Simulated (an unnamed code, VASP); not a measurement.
## SiC: VASP beside the unnamed code

```xyz
2
Lattice="0.0000 1.8992 2.8487 1.8992 0.0000 2.8487 1.8992 1.8992 0.0000" Properties=species:S:1:pos:R:3 pbc="T T T"
Si    0.0000    0.0000    0.0000
C     2.8487    2.8487    4.2731
```

Alike in both runs: task single point; functional r2SCAN; k mesh 12 × 12 × 12; occupations gaussian, width 0.05 eV; no spin polarisation.

```csv
,VASP,unnamed code
version,VASP 6.6.1,unnamed code
potentials or method,"VASP PAW PBE potentials, release 64 (Si, C)","scalar-relativistic, plane waves, PAW"
plane-wave cutoff (eV),520,500
valence electrons in the cell,8,8
```

|  | VASP | unnamed code | unnamed code less VASP |
| --- | --- | --- | --- |
| gap on the k mesh at the Fermi level (eV) | none | none | - |
| pressure (GPa) | -0.3 | -0.2 | +0.02 |
| traceless stress, the component that is largest in VASP (GPa) | -95.65 | -95.28 | +0.373 |

VASP's potentials were made for PBE, not for r2SCAN. A gap of «none» marks a metal or a gap that the smearing closes.

Cost of the runs:

|  | VASP | unnamed code |
| --- | --- | --- |
| wall time | not given | 5.9 s |
| run on | 1 core | 1 thread |
| processor | Intel Xeon 6975P-C (Granite Rapids) | Intel Xeon at 2.7 GHz |
| launch command | `mpirun -np 1 vasp_std > vasp.out` | `dft run input.yaml --threads 1 --pin off --max-ram 2560MiB --backend cpu --events-out ev --progress --plain --runs-dir out` |

Each run was timed once on a shared host, so it is rough. A time includes anything else that the run computed. The unnamed code was a development build.
